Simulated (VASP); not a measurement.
# Ge6BiP3 (Fm-3m) in VASP: notebook

Runs on Ge6BiP3. Level: PBE. Tasks: single point.

Program: VASP 6.6.1. These are calculated values, not measurements. Logs are shortened: lines on timing, memory, paths and dates and some standing lists are left out, and cuts for length are marked.

**1. The cell of the first run**

The structure is cubic, space group Fm-3m (No. 225). Conventional cell: a = 10.223 Å, b = 10.223 Å, c = 10.223 Å, α = 90.00°, β = 90.00°, γ = 90.00°. Ge (site symmetry 4mm) has 1 P at 2.35 Å and 1 Bi at 2.76 Å within 3.1 Å. Bi (site symmetry m-3m) has 6 Ge at 2.76 Å within 3.6 Å. Within 4.8 Å of P (site symmetry -43m) lie 12 Ge at 3.62 Å and 4 Bi at 4.43 Å and 4 P at 4.43 Å. Within 3.1 Å of P (site symmetry m-3m) lie 6 Ge at 2.35 Å.

The cell was generated, and may not be a known phase.

**2. Single point, PBE**

The input, INCAR:

```
SYSTEM = Ge6BiP3
PREC = Accurate ; ENCUT = 520
EDIFF = 1E-6 ; ISMEAR = 0
SIGMA = 0.1 ; LREAL = .FALSE.
LASPH = .TRUE. ; NELM = 100
ALGO = Normal ; ISIF = 2
LWAVE = .FALSE. ; LCHARG = .FALSE.
GGA = PE ; NBANDS = 68
```

The input, KPOINTS:

```
regular mesh
0
G
  4 4 4
  0 0 0
```

The input, POSCAR:

```
Ge6BiP3
1.0
    0.0000000000      5.1115548053      5.1115548053
    5.1115548053      0.0000000000      5.1115548053
    5.1115548053      5.1115548053      0.0000000000
Ge Bi P
6 1 3
Direct
    0.7297045156      0.2702954844      0.2702954844
    0.2702954844      0.2702954844      0.7297045156
    0.2702954844      0.7297045156      0.7297045156
    0.2702954844      0.7297045156      0.2702954844
    0.7297045156      0.2702954844      0.7297045156
    0.7297045156      0.7297045156      0.2702954844
    0.0000000000      0.0000000000      0.0000000000
    0.7500000000      0.7500000000      0.7500000000
    0.2500000000      0.2500000000      0.2500000000
    0.5000000000      0.5000000000      0.5000000000
```

Potentials or basis: VASP PAW PBE potentials, release 64 (Ge_d, Bi_d, P).

On the command line:

```bash
$ cat potpaw_PBE.64/Ge_d/POTCAR potpaw_PBE.64/Bi_d/POTCAR potpaw_PBE.64/P/POTCAR > POTCAR
$ mpirun -np 1 vasp_std > vasp.out
```

OUTCAR:

```text
SYSTEM = Ge6BiP3
   PREC = Accurate
   ENCUT = 520
   EDIFF = 1E-6
   ISMEAR = 0
   LREAL = .FALSE.
   LASPH = .TRUE.
   NELM = 100
   ISIF = 2
   GGA = PE

 ion  position               nearest neighbor table
   1  0.730  0.270  0.270-  10 2.35   7 2.76
   2  0.270  0.270  0.730-  10 2.35   7 2.76
   3  0.270  0.730  0.730-  10 2.35   7 2.76
   4  0.270  0.730  0.270-  10 2.35   7 2.76
   5  0.730  0.270  0.730-  10 2.35   7 2.76
   6  0.730  0.730  0.270-  10 2.35   7 2.76
   7  0.000  0.000  0.000-   1 2.76   2 2.76   3 2.76   4 2.76   5 2.76   6 2.76
   8  0.750  0.750  0.750-
   9  0.250  0.250  0.250-
  10  0.500  0.500  0.500-   1 2.35   2 2.35   3 2.35   4 2.35   5 2.35   6 2.35

  LATTYP: Found a face centered cubic cell.
 ALAT       =    10.2231096106

  Lattice vectors:

 A1 = (   0.0000000000,   5.1115548053,   5.1115548053)
 A2 = (   5.1115548053,   0.0000000000,   5.1115548053)
 A3 = (   5.1115548053,   5.1115548053,   0.0000000000)

Analysis of symmetry for initial positions (statically):
=====================================================================
 Subroutine PRICEL returns:
 Original cell was already a primitive cell.

 Routine SETGRP: Setting up the symmetry group for a
 face centered cubic supercell.

 Subroutine GETGRP returns: Found 48 space group operations
 (whereof 48 operations were pure point group operations)
 out of a pool of 48 trial point group operations.

The static configuration has the point symmetry O_h .

Analysis of symmetry for dynamics (positions and initial velocities):
=====================================================================
 Subroutine PRICEL returns:
 Original cell was already a primitive cell.

 Routine SETGRP: Setting up the symmetry group for a
 face centered cubic supercell.

 Subroutine GETGRP returns: Found 48 space group operations
 (whereof 48 operations were pure point group operations)
 out of a pool of 48 trial point group operations.

The dynamic configuration has the point symmetry O_h .

 Subroutine INISYM returns: Found 48 space group operations
 (whereof 48 operations are pure point group operations),
 and found     1 'primitive' translations

----------------------------------------------------------------------------------------

                                     Primitive cell

  volume of cell :     267.1093

  direct lattice vectors                    reciprocal lattice vectors
     0.000000000  5.111554805  5.111554805    -0.097817595  0.097817595  0.097817595
     5.111554805  0.000000000  5.111554805     0.097817595 -0.097817595  0.097817595
     5.111554805  5.111554805  0.000000000     0.097817595  0.097817595 -0.097817595

  length of vectors
     7.228830130  7.228830130  7.228830130     0.169425045  0.169425045  0.169425045

  position of ions in fractional coordinates (direct lattice)
     0.729704516  0.270295484  0.270295484
     0.270295484  0.270295484  0.729704516
     0.270295484  0.729704516  0.729704516
     0.270295484  0.729704516  0.270295484
     0.729704516  0.270295484  0.729704516
     0.729704516  0.729704516  0.270295484
     0.000000000  0.000000000  0.000000000
     0.750000000  0.750000000  0.750000000
     0.250000000  0.250000000  0.250000000
     0.500000000  0.500000000  0.500000000

  ion indices of the primitive-cell ions
   primitive index   ion index
                 1           1
                 2           2
                 3           3
                 4           4
                 5           5
                 6           6
                 7           7
                 8           8
                 9           9
                10          10

----------------------------------------------------------------------------------------

 KPOINTS: regular mesh

Automatic generation of k-mesh.
 Grid dimensions read from file:
 generate k-points for:    4    4    4

 Generating k-lattice:

  Cartesian coordinates                     Fractional coordinates (reciprocal lattice)
    -0.024454399  0.024454399  0.024454399     0.250000000  0.000000000  0.000000000
     0.024454399 -0.024454399  0.024454399     0.000000000  0.250000000  0.000000000
     0.024454399  0.024454399 -0.024454399     0.000000000  0.000000000  0.250000000

  Length of vectors
     0.042356261  0.042356261  0.042356261

  Shift w.r.t. Gamma in fractional coordinates (k-lattice)
     0.000000000  0.000000000  0.000000000

 Subroutine IBZKPT returns following result:
 ===========================================

 Found      8 irreducible k-points:

 Following reciprocal coordinates:
            Coordinates               Weight
  0.000000  0.000000  0.000000      1.000000
  0.250000  0.000000  0.000000      8.000000
  0.500000  0.000000  0.000000      4.000000
  0.250000  0.250000  0.000000      6.000000
  0.500000  0.250000  0.000000     24.000000
 -0.250000  0.250000  0.000000     12.000000
  0.500000  0.500000  0.000000      3.000000
 -0.250000  0.500000  0.250000      6.000000
   k-points           NKPTS =      8   k-points in BZ     NKDIM =      8   number of bands    NBANDS=     68
   number of dos      NEDOS =    301   number of ions     NIONS =     10
   total plane-waves  NPLWV = 157464
   dimension x,y,z NGX =    54 NGY =   54 NGZ =   54
   dimension x,y,z NGXF=   108 NGYF=  108 NGZF=  108
   ions per type =               6   1   3
   NGX,Y,Z   is equivalent  to a cutoff of  12.42, 12.42, 12.42 a.u.
   NGXF,Y,Z  is equivalent  to a cutoff of  24.84, 24.84, 24.84 a.u.
 SYSTEM =  Ge6BiP3
   PREC   = accura    normal or accurate (medium, high low for compatibility)
   ISTART =      0    job   : 0-new  1-cont  2-samecut
   ICHARG =      2    charge: 1-file 2-atom 10-const
   ISPIN  =      1    spin polarized calculation?
   LNONCOLLINEAR =      F non collinear calculations
   LSORBIT =      F    spin-orbit coupling
   LASPH  =      T    aspherical Exc in radial PAW
   ENCUT  =  520.0 eV  38.22 Ry    6.18 a.u.  13.44 13.44 13.44*2*pi/ulx,y,z
   NELM   =    100;   NELMIN=  2; NELMDL= -5     # of ELM steps
   EDIFF  = 0.1E-05   stopping-criterion for ELM
   LREAL  =      F    real-space projection
   EDIFFG = 0.1E-04   stopping-criterion for IOM
   NSW    =      0    number of steps for IOM
   IBRION =     -1    ionic relax: 0-MD 1-quasi-New 2-CG
   NFREE  =      0    steps in history (QN), initial steepest desc. (CG)
   ISIF   =      2    stress and relaxation
   ISYM   =      2    0-nonsym 1-usesym 2-fastsym
   POTIM  = 0.5000    time-step for ionic-motion
   TEBEG  =    0.0;   TEEND  =   0.0 temperature during run
   PSTRESS=    0.0 pullay stress
   NELECT =     114.0000    total number of electrons
   NUPDOWN=      -1.0000    fix difference up-down
   EMIN   =  10.00;   EMAX   =-10.00  energy-range for DOS
   EFERMI =   0.00;   METHOD = LEGACY
   ISMEAR =     0;   SIGMA  =   0.10  broadening in eV -4-tet -1-fermi 0-gaus
   EFERMI_NEDOS =   21; number of points for ismear=-14 and -15
   IALGO  =     38    algorithm
   IMIX   =      4    mixing-type and parameters
     AMIX     =   0.40;   BMIX     =  1.00
     AMIX_MAG =   1.60;   BMIX_MAG =  1.00
  volume/ion in A,a.u.               =      26.71       180.25
  Fermi-wavevector in a.u.,A,eV,Ry     =   1.232575  2.329229 20.670537  1.519242
  Thomas-Fermi vector in A             =   2.367340
   LORBIT       =      0    0 simple, 1 ext, 2 COOP (PROOUT), +10 PAW based schemes
   GGA     = PE    functional components
   LHFCALC =     F    Hartree Fock is set to
   AEXX    =    0.0000 exact exchange contribution
   IVDW    =     0    specifies the selected vdW correction
   LEPSILON=     F    determine dielectric tensor
   LRPA    =     F    only Hartree local field effects (RPA)
 non-spin polarized calculation
 Gauss-broadening in eV      SIGMA  =   0.10
  energy-cutoff  :      520.00
  volume of cell :      267.11
 maximum number of plane-waves:      7239
 NGX is ok and might be reduce to    54

 number of electron     114.0000015 magnetization

 Free energy of the ion-electron system (eV)
  ---------------------------------------------------
  ext. energy  EPLUGINS =         0.00000000
  ---------------------------------------------------
  free energy    TOTEN  =       -36.53875591 eV

  energy without entropy =      -36.52016494  energy(sigma->0) =      -36.52946043

 E-fermi :   4.0614     XC(G=0):  -9.3535

 val. band max:        3.9768283857   @ k =   0.5000   0.2500   0.0000
 cond. band min:       4.1624637180   @ k =   0.5000   0.5000   0.0000
 fundamental gap:      0.1856353323
 Fermi energy:         4.0613576207

 k-point     1 :       0.0000    0.0000    0.0000
  band No.  band energies     occupation
      1     -21.0288      2.00000
      2     -21.0273      2.00000
      3     -21.0273      2.00000
      4     -21.0256      2.00000
      5     -21.0236      2.00000
      6     -21.0236      2.00000
[... 60 lines left out ...]
     67       7.0857      0.00000
     68       7.0927      0.00000

 k-point     2 :       0.2500    0.0000    0.0000
  band No.  band energies     occupation
      1     -21.0269      2.00000
      2     -21.0269      2.00000
      3     -21.0260      2.00000
      4     -21.0251      2.00000
      5     -21.0238      2.00000
      6     -21.0238      2.00000
[... 60 lines left out ...]
     67       6.9012      0.00000
     68       6.9107      0.00000

 k-point     3 :       0.5000    0.0000    0.0000
  band No.  band energies     occupation
      1     -21.0263      2.00000
      2     -21.0263      2.00000
      3     -21.0246      2.00000
      4     -21.0241      2.00000
      5     -21.0241      2.00000
      6     -21.0227      2.00000
[... 344 lines left out ...]
     67       6.1716      0.00000
     68       6.3087      0.00000

 k-point     8 :      -0.2500    0.5000    0.2500
  band No.  band energies     occupation
      1     -21.0337      2.00000
      2     -21.0266      2.00000
      3     -21.0259      2.00000
      4     -21.0243      2.00000
      5     -21.0231      2.00000
      6     -21.0231      2.00000
[... 60 lines left out ...]
     67       5.6789      0.00000
     68       6.5603      0.00000

------------------------ aborting loop because EDIFF is reached ----------------------------------------

  FORCE on cell =-STRESS in cart. coord.  units (eV):
  Direction    XX          YY          ZZ          XY          YZ          ZX
  --------------------------------------------------------------------------------------
  -------------------------------------------------------------------------------------
  Total        0.5335830      0.5335830      0.5335830     -0.0000000     -0.0000000     -0.0000000
  in kB        3.2005420      3.2005420      3.2005420     -0.0000000     -0.0000000     -0.0000000
  external PRESSURE =       3.2005420 kB  Pullay stress =       0.0000000 kB

 VOLUME and BASIS-vectors are now :
 -----------------------------------------------------------------------------
  energy-cutoff  :      520.00
  volume of cell :      267.11
      direct lattice vectors                 reciprocal lattice vectors
     0.000000000  5.111554805  5.111554805    -0.097817595  0.097817595  0.097817595
     5.111554805  0.000000000  5.111554805     0.097817595 -0.097817595  0.097817595
     5.111554805  5.111554805  0.000000000     0.097817595  0.097817595 -0.097817595

 POSITION                                       TOTAL-FORCE (eV/Angst)
 -----------------------------------------------------------------------------------
      2.76326      5.11155      5.11155         0.032237     -0.000000      0.000000
      5.11155      5.11155      2.76326        -0.000000     -0.000000      0.032237
      7.45985      5.11155      5.11155        -0.032237     -0.000000      0.000000
      5.11155      2.76326      5.11155        -0.000000      0.032237      0.000000
      5.11155      7.45985      5.11155        -0.000000     -0.032237      0.000000
      5.11155      5.11155      7.45985        -0.000000     -0.000000     -0.032237
      0.00000      0.00000      0.00000        -0.000000     -0.000000      0.000000
      7.66733      7.66733      7.66733        -0.000000     -0.000000      0.000000
      2.55578      2.55578      2.55578        -0.000000      0.000000      0.000000
      5.11155      5.11155      5.11155        -0.000000     -0.000000      0.000000
 -----------------------------------------------------------------------------------
    total drift:                               -0.000000     -0.000000      0.000000

  FREE ENERGIE OF THE ION-ELECTRON SYSTEM (eV)
  ---------------------------------------------------
  free  energy   TOTEN  =       -36.5387559115 eV

  energy  without entropy=      -36.5201649408  energy(sigma->0) =      -36.52946043
```

It took 4.4 min on 1 thread of AMD EPYC 7R43 (Zen 3), shared host; peak memory 0.42 GiB.

What came out:

```
Free energy            : -36.5388 eV
Pressure               : 0.3 GPa
Largest force          : 0.032 eV/Å
Band gap on the k mesh : zero (bands 57 and 58 overlap by 1.32 eV)
```

Forces on the atoms (eV/Å):
```
Ge   0.032  0.000  0.000
Ge   0.000  0.000  0.032
Ge  -0.032  0.000  0.000
Ge   0.000  0.032  0.000
Ge   0.000 -0.032  0.000
Ge   0.000  0.000 -0.032
Bi   0.000  0.000  0.000
P    0.000  0.000  0.000
P    0.000  0.000  0.000
P    0.000  0.000  0.000
```

Caveat: spin-orbit coupling is left out, which moves the levels of the heavy elements.

(Part 1 of 2 ends here.)

The gap in the log of VASP goes by the Fermi energy; the results here count the filled bands.